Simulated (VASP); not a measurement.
# Si9O19 (a cell with a defect) in VASP: single point with PBE

Aim: the single point of Si9O19 (a cell with a defect) with PBE.

Program: VASP 6.6.1. These are calculated values, not measurements. Logs are shortened: lines on timing, memory, paths and dates and some standing lists are left out, and cuts for length are marked.

### Step 1. The cell of the first run

The cell holds a defect, 28 atoms: a = 7.454 Å, b = 7.454 Å, c = 7.454 Å, α = 71.36°, β = 71.36°, γ = 71.36°.

### Step 2. Single point, PBE, collinear spin (with an interstitial atom, then relaxed in part)

Input file INCAR:

```
SYSTEM = Si9O19
PREC     = Accurate       ! precision mode
ENCUT    = 520            ! plane-wave cutoff, eV
EDIFF    = 1E-7           ! SCF threshold, eV
ISMEAR   = 0              ! smearing method
SIGMA    = 0.01           ! smearing width, eV
LREAL    = Auto         
LASPH    = .True.         ! aspherical terms in the spheres
NELM     = 150            ! most SCF steps
ALGO     = Normal         ! electronic algorithm
ISIF     = 2              ! what is computed and relaxed
LWAVE    = .False.        ! write WAVECAR
LCHARG   = .False.        ! write CHGCAR
ISPIN    = 2              ! spin polarisation
MAGMOM   = 0 0 0.143 0 0 0 0 0.143 0 0 0 0 0.143 0 0 0 0 0.143 0 0.143 0 0 0 0 0 0 0.143 0.143 ! initial moments
LORBIT   = 11             ! projections on sites
GGA      = PE             ! functional
NBANDS   = 99             ! bands
NELECT   = 151.0        
LUSENCCL = .False.
```

Input file KPOINTS:

```
Automatic mesh
0
Gamma
  2 2 2
  0.5 0.5 0.5
```

Input file POSCAR:

```
Si9O19
1.0
    2.5100214627      4.3474847016     -5.5094746217
    2.5100214628     -4.3474847015     -5.5094746217
   -5.0200429255      0.0000000000     -5.5094746217
Si O
9 19
Direct
    0.7049461181      0.1579541955      0.1612996248
    0.3467510424      0.8168045341      0.8499735351
    0.0070612618      0.4859508596      0.4919777316
    0.9170552419      0.4873019197      0.9095778406
    0.5988011237      0.1230271570      0.6175045396
    0.2762791799      0.7844988984      0.2946149248
    0.7255707785      0.7200569980      0.2213344060
    0.3635214497      0.3788346431      0.9245943271
    0.0476899053      0.0420145829      0.5948424253
    0.6225169436      0.1975848780      0.3809275375
    0.2872914408      0.8658367917      0.0632116146
    0.8711121118      0.5464400593      0.6941296723
    0.0974357715      0.2518803759      0.5445451942
    0.7905835307      0.9196766737      0.1892559191
    0.4335718781      0.5861238757      0.8717344402
    0.8144786159      0.0608400290      0.6627040026
    0.4943607198      0.7369690703      0.3288788742
    0.1401893946      0.4962525187      0.8568639683
    0.8543036316      0.5450545044      0.3568669714
    0.5475656196      0.2247367677      0.0359891654
    0.1475463132      0.9014331084      0.7710778530
    0.7682154992      0.6589663256      0.0180951510
    0.4552774677      0.2914597512      0.7224841671
    0.1335113411      0.9513688451      0.4051711959
    0.8775328498      0.2735420581      0.0393314446
    0.5115261175      0.9291964824      0.6979717375
    0.1870874595      0.5924037313      0.3866498140
    0.2117368527      0.3136454598      0.1363053145
```

Potentials or basis: VASP PAW PBE potentials, release 64 (Si, O).

Command:

```bash
$ cat potpaw_PBE.64/Si/POTCAR potpaw_PBE.64/O/POTCAR > POTCAR
$ mpirun -np 1 vasp_std > vasp.out
```

OUTCAR:

```text
SYSTEM = Si9O19
   PREC = Accurate
   ENCUT = 520
   EDIFF = 1E-7
   ISMEAR = 0
   LREAL = Auto
   LASPH = .True.
   NELM = 150
   ISIF = 2
   ISPIN = 2
   LORBIT = 11
   GGA = PE
   NELECT = 151.0

 ion  position               nearest neighbor table
   1  0.705  0.158  0.161-  20 1.59  25 1.64  10 1.64  14 1.65   7 3.11   4 3.11
   2  0.347  0.817  0.850-  15 1.61  26 1.63  21 1.63  11 1.64   8 3.10   9 3.11   6 3.13   5 3.14

   3  0.007  0.486  0.492-  13 1.62  19 1.62  27 1.63  12 1.63   4 2.97   9 3.08   7 3.10
   4  0.917  0.487  0.910-  18 1.60  12 1.64  25 1.64  22 1.64   3 2.97   7 3.05   1 3.11
   5  0.599  0.123  0.618-  23 1.60  26 1.63  16 1.64  10 1.64   2 3.14
   6  0.276  0.784  0.295-  24 1.61  11 1.62  27 1.63  17 1.63   7 3.12   2 3.13   9 3.13
   7  0.726  0.720  0.221-  19 1.62  22 1.63  14 1.63  17 1.63   4 3.05   3 3.10   1 3.11   6 3.12

   8  0.364  0.379  0.925-  28 1.65  15 1.68  23 1.69  20 1.73  18 1.77   2 3.10
   9  0.048  0.042  0.595-  24 1.62  21 1.62  16 1.62  13 1.62   3 3.08   2 3.11   6 3.13
  10  0.623  0.198  0.381-   5 1.64   1 1.64
  11  0.287  0.866  0.063-   6 1.62   2 1.64
  12  0.871  0.546  0.694-   3 1.63   4 1.64
  13  0.097  0.252  0.545-   3 1.62   9 1.62
  14  0.791  0.920  0.189-   7 1.63   1 1.65
  15  0.434  0.586  0.872-   2 1.61   8 1.68
[... 10 lines left out ...]
  26  0.512  0.929  0.698-   2 1.63   5 1.63
  27  0.187  0.592  0.387-   6 1.63   3 1.63
  28  0.212  0.314  0.136-   8 1.65

  LATTYP: Found a trigonal (rhomboedric) cell.
 ALAT       =     7.4535321547
 COS(alpha) =     0.3195724935

  Lattice vectors:

 A1 = (   2.5100214627,   4.3474847016,  -5.5094746217)
 A2 = (   2.5100214628,  -4.3474847015,  -5.5094746217)
 A3 = (  -5.0200429255,   0.0000000000,  -5.5094746217)

Analysis of symmetry for initial positions (statically):
=====================================================================
 Subroutine PRICEL returns:
 Original cell was already a primitive cell.

 Routine SETGRP: Setting up the symmetry group for a
 trigonal (rhombohedral) supercell.

 Subroutine GETGRP returns: Found  1 space group operations
 (whereof  1 operations were pure point group operations)
 out of a pool of 12 trial point group operations.

The static configuration has the point symmetry C_1 .

Analysis of symmetry for dynamics (positions and initial velocities):
=====================================================================
 Subroutine PRICEL returns:
 Original cell was already a primitive cell.

 Routine SETGRP: Setting up the symmetry group for a
 trigonal (rhombohedral) supercell.

 Subroutine GETGRP returns: Found  1 space group operations
 (whereof  1 operations were pure point group operations)
 out of a pool of 12 trial point group operations.

The dynamic configuration has the point symmetry C_1 .

Analysis of structural, dynamic, and magnetic symmetry:
=====================================================================
 Subroutine PRICEL returns:
 Original cell was already a primitive cell.

 Routine SETGRP: Setting up the symmetry group for a
 trigonal (rhombohedral) supercell.

 Subroutine GETGRP returns: Found  1 space group operations
 (whereof  1 operations were pure point group operations)
 out of a pool of 12 trial point group operations.

The overall configuration has the point symmetry C_1 .

 Subroutine INISYM returns: Found  1 space group operations
 (whereof  1 operations are pure point group operations),
 and found     1 'primitive' translations

----------------------------------------------------------------------------------------

                                     Primitive cell

  volume of cell :     360.7256

  direct lattice vectors                    reciprocal lattice vectors
     2.510021463  4.347484702 -5.509474622     0.066400495  0.115009030 -0.060501837
     2.510021463 -4.347484701 -5.509474622     0.066400495 -0.115009030 -0.060501837
    -5.020042926  0.000000000 -5.509474622    -0.132800989 -0.000000000 -0.060501837

  length of vectors
     7.453532155  7.453532155  7.453532155     0.145933461  0.145933461  0.145933461

  position of ions in fractional coordinates (direct lattice)
     0.704946118  0.157954195  0.161299625
[... 93 lines left out ...]
   total plane-waves  NPLWV = 175616
   dimension x,y,z NGX =    56 NGY =   56 NGZ =   56
   dimension x,y,z NGXF=   112 NGYF=  112 NGZF=  112
   ions per type =               9  19
   NGX,Y,Z   is equivalent  to a cutoff of  12.49, 12.49, 12.49 a.u.
   NGXF,Y,Z  is equivalent  to a cutoff of  24.98, 24.98, 24.98 a.u.
 SYSTEM =  Si9O19
   PREC   = accura    normal or accurate (medium, high low for compatibility)
   ISTART =      0    job   : 0-new  1-cont  2-samecut
   ICHARG =      2    charge: 1-file 2-atom 10-const
   ISPIN  =      2    spin polarized calculation?
   LNONCOLLINEAR =      F non collinear calculations
   LSORBIT =      F    spin-orbit coupling
   LASPH  =      T    aspherical Exc in radial PAW
   ENCUT  =  520.0 eV  38.22 Ry    6.18 a.u.  13.86 13.86 13.86*2*pi/ulx,y,z
   NELM   =    150;   NELMIN=  2; NELMDL= -5     # of ELM steps
   EDIFF  = 0.1E-06   stopping-criterion for ELM
   LREAL  =      T    real-space projection
   EDIFFG = 0.1E-05   stopping-criterion for IOM
   NSW    =      0    number of steps for IOM
   IBRION =     -1    ionic relax: 0-MD 1-quasi-New 2-CG
   NFREE  =      0    steps in history (QN), initial steepest desc. (CG)
   ISIF   =      2    stress and relaxation
   ISYM   =      2    0-nonsym 1-usesym 2-fastsym
   POTIM  = 0.5000    time-step for ionic-motion
   TEBEG  =    0.0;   TEEND  =   0.0 temperature during run
   PSTRESS=    0.0 pullay stress
   NELECT =     151.0000    total number of electrons
   NUPDOWN=      -1.0000    fix difference up-down
   EMIN   =  10.00;   EMAX   =-10.00  energy-range for DOS
   EFERMI =   0.00;   METHOD = LEGACY
   ISMEAR =     0;   SIGMA  =   0.01  broadening in eV -4-tet -1-fermi 0-gaus
   EFERMI_NEDOS =   21; number of points for ismear=-14 and -15
   IALGO  =     38    algorithm
   IMIX   =      4    mixing-type and parameters
     AMIX     =   0.40;   BMIX     =  1.00
     AMIX_MAG =   1.60;   BMIX_MAG =  1.00
  volume/ion in A,a.u.               =      12.88        86.94
  Fermi-wavevector in a.u.,A,eV,Ry     =   1.224639  2.314233 20.405218  1.499741
  Thomas-Fermi vector in A             =   2.359706
   LORBIT       =     11    0 simple, 1 ext, 2 COOP (PROOUT), +10 PAW based schemes
   GGA     = PE    functional components
   LHFCALC =     F    Hartree Fock is set to
   AEXX    =    0.0000 exact exchange contribution
   IVDW    =     0    specifies the selected vdW correction
   LEPSILON=     F    determine dielectric tensor
   LRPA    =     F    only Hartree local field effects (RPA)
 spin polarized calculation
 Gauss-broadening in eV      SIGMA  =   0.01
  energy-cutoff  :      520.00
  volume of cell :      360.73
 maximum number of plane-waves:      9718
   NGX = 27   NGY = 27   NGZ = 27

 number of electron     150.9999988 magnetization       0.9999999

 Free energy of the ion-electron system (eV)
  ---------------------------------------------------
  ext. energy  EPLUGINS =         0.00000000
  ---------------------------------------------------
  free energy    TOTEN  =      -213.15996079 eV

  energy without entropy =     -213.15996079  energy(sigma->0) =     -213.15996079

 E-fermi :   1.9265     XC(G=0):  -9.1431

 val. band max:        1.8794047119   @ k =   0.2500   0.2500   0.2500
 cond. band min:       3.6298395607   @ k =   0.2500  -0.2500   0.2500
 fundamental gap:      1.7504348487
 Fermi energy:         1.9264844920

 spin component 1

 k-point     1 :       0.2500    0.2500    0.2500
  band No.  band energies     occupation
      1     -18.4351      1.00000
      2     -17.9662      1.00000
      3     -17.8231      1.00000
      4     -17.7735      1.00000
      5     -17.5555      1.00000
      6     -17.3086      1.00000
[... 349 lines left out ...]
     86      10.3178      0.00000
     87      10.3990      0.00000
 Fermi energy:         1.9264844920

 spin component 2

 k-point     1 :       0.2500    0.2500    0.2500
  band No.  band energies     occupation
      1     -18.4278      1.00000
      2     -17.9631      1.00000
      3     -17.8185      1.00000
      4     -17.7573      1.00000
      5     -17.5408      1.00000
      6     -17.2970      1.00000
[... 349 lines left out ...]
     86      10.3258      0.00000
     87      10.4055      0.00000
 [bands above 87 left out]

------------------------ aborting loop because EDIFF is reached ----------------------------------------

  FORCE on cell =-STRESS in cart. coord.  units (eV):
  Direction    XX          YY          ZZ          XY          YZ          ZX
  --------------------------------------------------------------------------------------
  -------------------------------------------------------------------------------------
  Total        6.8746562     12.6610126     11.0158645     -0.2972332     -1.3881643      1.6511734
  in kB       30.5340654     56.2344031     48.9274106     -1.3201732     -6.1655881      7.3337541
  external PRESSURE =      45.2319597 kB  Pullay stress =       0.0000000 kB

 VOLUME and BASIS-vectors are now :
 -----------------------------------------------------------------------------
  energy-cutoff  :      520.00
  volume of cell :      360.73
      direct lattice vectors                 reciprocal lattice vectors
     2.510021463  4.347484702 -5.509474622     0.066400495  0.115009030 -0.060501837
     2.510021463 -4.347484701 -5.509474622     0.066400495 -0.115009030 -0.060501837
    -5.020042926  0.000000000 -5.509474622    -0.132800989 -0.000000000 -0.060501837

 POSITION                                       TOTAL-FORCE (eV/Angst)
 -----------------------------------------------------------------------------------
      1.35617      2.37804     -5.64280        -0.015153      0.021494     -0.030028
     -1.34635     -2.04355    -11.09349         0.010937     -0.015562     -0.007306
     -1.23228     -2.08197     -5.42678         0.021939      0.038005      0.012605
     -1.04115      1.86835    -12.74857        -0.000833     -0.028854      0.027218
     -1.28809      2.06842     -7.37902         0.009733      0.017154      0.009900
      1.18360     -2.20948     -7.46750        -0.014582     -0.010167     -0.005870
[... 20 lines left out ...]
      0.01554     -1.76211     -6.42482         0.000020     -0.015967      0.000954
      0.63446     -0.44305     -3.64555        -0.099489     -0.034154      0.002054
 -----------------------------------------------------------------------------------
    total drift:                                0.001639     -0.000025      0.017130

  FREE ENERGIE OF THE ION-ELECTRON SYSTEM (eV)
  ---------------------------------------------------
  free  energy   TOTEN  =      -213.1599607916 eV

  energy  without entropy=     -213.1599607916  energy(sigma->0) =     -213.15996079

 total charge

# of ion       s       p       d       tot
------------------------------------------
    1        0.640   0.981   0.000   1.622
    2        0.642   0.987   0.000   1.629
    3        0.642   0.984   0.000   1.625
    4        0.648   0.987   0.000   1.635
    5        0.637   0.980   0.000   1.617
    6        0.638   0.985   0.000   1.623
[... 20 lines left out ...]
   27        1.545   3.694   0.000   5.238
   28        1.597   3.345   0.000   4.942
--------------------------------------------------
tot         35.232  78.467   0.000 113.699

 magnetization (x)

# of ion       s       p       d       tot
------------------------------------------
    1       -0.000   0.000   0.000   0.000
    2       -0.000  -0.000   0.000  -0.000
    3       -0.000  -0.000   0.000  -0.000
    4       -0.001  -0.001   0.000  -0.002
    5       -0.000  -0.000   0.000  -0.000
    6       -0.000  -0.000   0.000  -0.000
[... 20 lines left out ...]
   27       -0.000   0.000   0.000   0.000
   28        0.009   0.616   0.000   0.625
--------------------------------------------------
tot          0.009   0.826   0.000   0.835
```

It took 3.5 min on 1 × NVIDIA H100 80GB with 1 thread of AMD EPYC 7R13 (Zen 3), shared host; peak memory 1.6 GiB.

Results:

| Property | Result |
| --- | --- |
| Free energy | -213.1600 eV |
| Largest force | 0.105 eV/Å |
| Net moment | 1.00 μB per cell |
| Site moments | Si +0.00, -0.00, -0.01 (each value once); O -0.00, +0.01, +0.00, +0.14, +0.06, +0.62 (each value once) μB |
| Valence electrons inside the program's atomic spheres | Si 1.62, 1.63, 1.64, 1.54 (each value once); O 5.23, 5.24, 5.25, 5.22, 5.19, 5.26, 4.94 (each value once) |

Forces in eV/Å, atoms in the order of the input:
```
Si  -0.015  0.021 -0.030
Si   0.011 -0.016 -0.007
Si   0.022  0.038  0.013
Si  -0.001 -0.029  0.027
Si   0.010  0.017  0.010
Si  -0.015 -0.010 -0.006
Si  -0.024  0.003 -0.007
Si   0.103  0.021  0.009
Si  -0.005  0.000  0.001
O   -0.002  0.014  0.002
O    0.006  0.016  0.008
O   -0.001 -0.005 -0.004
O   -0.007 -0.004 -0.002
O    0.003 -0.010 -0.005
O   -0.020  0.029  0.026
O    0.006 -0.012  0.007
O    0.010 -0.007  0.002
O    0.024  0.040 -0.033
O    0.005 -0.006 -0.004
O    0.016 -0.027  0.028
O    0.003  0.015 -0.009
O   -0.001  0.005  0.011
O   -0.025 -0.020 -0.027
O   -0.008  0.003 -0.004
O    0.005 -0.010 -0.004
O    0.000 -0.015 -0.002
O    0.000 -0.016  0.001
O   -0.099 -0.034  0.002
```

Levels at points of the mesh, in eV from the Fermi level:
Spin up:
| k point | band 72 | band 73 | band 74 | band 75 | band 76 | band 77 | band 78 | band 79 | band 80 | band 81 |
| --- | --- | --- | --- | --- | --- | --- | --- | --- | --- | --- |
| (0.25, 0.25, 0.25) | -1.06 | -0.92 | -0.80 | -0.42 | -0.15 | 5.19 | 7.10 | 7.40 | 7.51 | 7.68 |
Spin down:
| k point | band 72 | band 73 | band 74 | band 75 | band 76 | band 77 | band 78 | band 79 |
| --- | --- | --- | --- | --- | --- | --- | --- | --- |
| (0.25, 0.25, 0.25) | -1.01 | -0.81 | -0.52 | -0.05 | 1.72 | 5.21 | 7.10 | 7.42 |

Caveat: the cell carries a net charge on a neutralising background, which shifts energy and pressure; the cell differs from its parent crystal (with an interstitial atom, then relaxed in part); the cell is charged against a uniform background, so pressure and absolute levels hang on convention.
